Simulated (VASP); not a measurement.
# Cu4Ru (Im-3m) in VASP: single point with PBE

Aim: the single point of Cu4Ru with PBE.

All numbers are computed with VASP 6.6.1; they aren't measurements. Logs are shortened: lines on timing, memory, paths and dates and some standing lists are left out, and cuts for length are marked.

## 1. The cell of the first run

The structure is cubic, space group Im-3m (No. 229). The conventional cell has a = 5.544 Å, b = 5.544 Å, c = 5.544 Å, α = 90.00°, β = 90.00°, γ = 90.00°. Within 3.2 Å of Cu (site symmetry -3m) lie 2 Ru at 2.40 Å and 6 Cu at 2.77 Å. Ru (site symmetry m-3m) has 8 Cu at 2.40 Å within 3.2 Å.

The cell was generated, and may not be a known phase.

## 2. Single point, PBE

Input file INCAR:

```
ALGO     = Normal         # electronic algorithm
EDIFF    = 1E-6           # SCF threshold, eV
ENCUT    = 600            # plane-wave cutoff, eV
GGA      = PE             # functional
GGA_COMPAT= False        
ISIF     = 2              # what is computed and relaxed
ISMEAR   = 0              # smearing method
LASPH    = True           # aspherical terms in the spheres
LCHARG   = False          # write CHGCAR
LREAL    = False          # projectors in reciprocal space
LWAVE    = False          # write WAVECAR
NBANDS   = 37             # bands
NELM     = 120            # most SCF steps
PREC     = Accurate       # precision mode
SIGMA    = 0.2            # smearing width, eV
```

Input file KPOINTS:

```
k-points
0
Gamma
  5 5 5
```

Input file POSCAR:

```
Cu4Ru
1.0
   -2.7718593655      2.7718593655      2.7718593655
    2.7718593655     -2.7718593655      2.7718593655
    2.7718593655      2.7718593655     -2.7718593655
Cu Ru
4 1
Direct
    0.0000000000      0.0000000000      0.5000000000
    0.0000000000      0.5000000000      0.0000000000
    0.5000000000      0.0000000000      0.0000000000
    0.5000000000      0.5000000000      0.5000000000
    0.0000000000      0.0000000000      0.0000000000
```

Potentials or basis: VASP PAW PBE potentials, release 64 (Cu, Ru_pv).

Command:

```console
> cat potpaw_PBE.64/Cu/POTCAR potpaw_PBE.64/Ru_pv/POTCAR > POTCAR
> mpirun -np 1 vasp_std > vasp.out
```

OUTCAR:

```text
EDIFF = 1E-6
   ENCUT = 600
   GGA = PE
   ISIF = 2
   ISMEAR = 0
   LASPH = True
   LREAL = False
   NELM = 120
   PREC = Accurate

 ion  position               nearest neighbor table
   1  0.000  0.000  0.500-   5 2.40   5 2.40   4 2.77   2 2.77   3 2.77   2 2.77   3 2.77   4 2.77

   2  0.000  0.500  0.000-   5 2.40   5 2.40   4 2.77   1 2.77   3 2.77   1 2.77   4 2.77   3 2.77

   3  0.500  0.000  0.000-   5 2.40   5 2.40   4 2.77   1 2.77   4 2.77   2 2.77   1 2.77   2 2.77

   4  0.500  0.500  0.500-   5 2.40   5 2.40   3 2.77   1 2.77   3 2.77   2 2.77   1 2.77   2 2.77

   5  0.000  0.000  0.000-   1 2.40   2 2.40   3 2.40   4 2.40   1 2.40   2 2.40   3 2.40   4 2.40

  LATTYP: Found a body centered cubic cell.
 ALAT       =     5.5437187310

  Lattice vectors:

 A1 = (  -2.7718593655,   2.7718593655,   2.7718593655)
 A2 = (   2.7718593655,  -2.7718593655,   2.7718593655)
 A3 = (   2.7718593655,   2.7718593655,  -2.7718593655)

Analysis of symmetry for initial positions (statically):
=====================================================================
 Subroutine PRICEL returns:
 Original cell was already a primitive cell.

 Routine SETGRP: Setting up the symmetry group for a
 body centered cubic supercell.

 Subroutine GETGRP returns: Found 48 space group operations
 (whereof 48 operations were pure point group operations)
 out of a pool of 48 trial point group operations.

The static configuration has the point symmetry O_h .

Analysis of symmetry for dynamics (positions and initial velocities):
=====================================================================
 Subroutine PRICEL returns:
 Original cell was already a primitive cell.

 Routine SETGRP: Setting up the symmetry group for a
 body centered cubic supercell.

 Subroutine GETGRP returns: Found 48 space group operations
 (whereof 48 operations were pure point group operations)
 out of a pool of 48 trial point group operations.

The dynamic configuration has the point symmetry O_h .

 Subroutine INISYM returns: Found 48 space group operations
 (whereof 48 operations are pure point group operations),
 and found     1 'primitive' translations

----------------------------------------------------------------------------------------

                                     Primitive cell
[... 81 lines left out ...]
   NELM   =    120;   NELMIN=  2; NELMDL= -5     # of ELM steps
   EDIFF  = 0.1E-05   stopping-criterion for ELM
   LREAL  =      F    real-space projection
   EDIFFG = 0.1E-04   stopping-criterion for IOM
   NSW    =      0    number of steps for IOM
   IBRION =     -1    ionic relax: 0-MD 1-quasi-New 2-CG
   NFREE  =      0    steps in history (QN), initial steepest desc. (CG)
   ISIF   =      2    stress and relaxation
   ISYM   =      2    0-nonsym 1-usesym 2-fastsym
   POTIM  = 0.5000    time-step for ionic-motion
   TEBEG  =    0.0;   TEEND  =   0.0 temperature during run
   PSTRESS=    0.0 pullay stress
   NELECT =      58.0000    total number of electrons
   NUPDOWN=      -1.0000    fix difference up-down
   EMIN   =  10.00;   EMAX   =-10.00  energy-range for DOS
   EFERMI =   0.00;   METHOD = LEGACY
   ISMEAR =     0;   SIGMA  =   0.20  broadening in eV -4-tet -1-fermi 0-gaus
   EFERMI_NEDOS =   21; number of points for ismear=-14 and -15
   IALGO  =     38    algorithm
   IMIX   =      4    mixing-type and parameters
     AMIX     =   0.40;   BMIX     =  1.00
     AMIX_MAG =   1.60;   BMIX_MAG =  1.00
  volume/ion in A,a.u.               =      17.04       114.97
  Fermi-wavevector in a.u.,A,eV,Ry     =   1.440212  2.721605 28.221333  2.074209
  Thomas-Fermi vector in A             =   2.558981
   LORBIT       =      0    0 simple, 1 ext, 2 COOP (PROOUT), +10 PAW based schemes
   GGA     = PE    functional components
   LHFCALC =     F    Hartree Fock is set to
   AEXX    =    0.0000 exact exchange contribution
   IVDW    =     0    specifies the selected vdW correction
   LEPSILON=     F    determine dielectric tensor
   LRPA    =     F    only Hartree local field effects (RPA)
 non-spin polarized calculation
 Gauss-broadening in eV      SIGMA  =   0.20
  energy-cutoff  :      600.00
  volume of cell :       85.19
 maximum number of plane-waves:      2899
 NGX is ok and might be reduce to    40

 number of electron      58.0000063 magnetization

 Free energy of the ion-electron system (eV)
  ---------------------------------------------------
  ext. energy  EPLUGINS =         0.00000000
  ---------------------------------------------------
  free energy    TOTEN  =       -19.29753830 eV

  energy without entropy =      -19.11752922  energy(sigma->0) =      -19.20753376

 E-fermi :   4.6674     XC(G=0): -10.8959

 val. band max:        4.6576235415   @ k =   0.2000   0.0000   0.0000
 cond. band min:       4.6809386954   @ k =   0.2000   0.2000   0.0000
 fundamental gap:      0.0233151539
 Fermi energy:         4.6674311571

 k-point     1 :       0.0000    0.0000    0.0000
  band No.  band energies     occupation
      1     -37.2938      2.00000
      2     -37.2938      2.00000
      3     -37.2938      2.00000
      4      -2.0809      2.00000
      5       0.1980      2.00000
      6       0.1980      2.00000
[... 389 lines left out ...]
     36      12.5246      0.00000
     37      12.7174      0.00000

------------------------ aborting loop because EDIFF is reached ----------------------------------------

  FORCE on cell =-STRESS in cart. coord.  units (eV):
  Direction    XX          YY          ZZ          XY          YZ          ZX
  --------------------------------------------------------------------------------------
  -------------------------------------------------------------------------------------
  Total        0.2914248      0.2914248      0.2914248      0.0000000     -0.0000000     -0.0000000
  in kB        5.4810467      5.4810467      5.4810467      0.0000000     -0.0000000     -0.0000000
  external PRESSURE =       5.4810467 kB  Pullay stress =       0.0000000 kB

 VOLUME and BASIS-vectors are now :
 -----------------------------------------------------------------------------
  energy-cutoff  :      600.00
  volume of cell :       85.19
      direct lattice vectors                 reciprocal lattice vectors
    -2.771859366  2.771859366  2.771859366     0.000000000  0.180384332  0.180384332
     2.771859366 -2.771859366  2.771859366     0.180384332  0.000000000  0.180384332
     2.771859366  2.771859366 -2.771859366     0.180384332  0.180384332  0.000000000

 POSITION                                       TOTAL-FORCE (eV/Angst)
 -----------------------------------------------------------------------------------
      1.38593      1.38593     -1.38593         0.000000     -0.000000      0.000000
      1.38593     -1.38593      1.38593         0.000000     -0.000000      0.000000
     -1.38593      1.38593      1.38593         0.000000     -0.000000      0.000000
      1.38593      1.38593      1.38593        -0.000000      0.000000     -0.000000
      0.00000      0.00000      0.00000        -0.000000     -0.000000     -0.000000
 -----------------------------------------------------------------------------------
    total drift:                                0.000000     -0.000000      0.000000

  FREE ENERGIE OF THE ION-ELECTRON SYSTEM (eV)
  ---------------------------------------------------
  free  energy   TOTEN  =       -19.2975383018 eV

  energy  without entropy=      -19.1175292225  energy(sigma->0) =      -19.20753376
```

stdout:

```text
POSCAR found type information on POSCAR CuRu
 POSCAR found :  2 types and       5 ions
 scaLAPACK will be used
 LDA part: xc-table for (Slater+PW92), standard interpolation
 POSCAR, INCAR and KPOINTS ok, starting setup
 FFT: planning ... GRIDC
 FFT: planning ... GRID_SOFT
 FFT: planning ... GRID
 WAVECAR not read
 entering main loop
```

Run time: 53 s. Hardware: 1 thread of Intel Xeon 8481C, shared host; peak memory 0.24 GiB.

Results:

```
Free energy            : -19.2975 eV
Pressure               : 0.5 GPa
Band gap on the k mesh : zero (bands 29 and 30 overlap by 0.46 eV)
```

The gap in the log of VASP goes by the Fermi energy; the results here count the filled bands.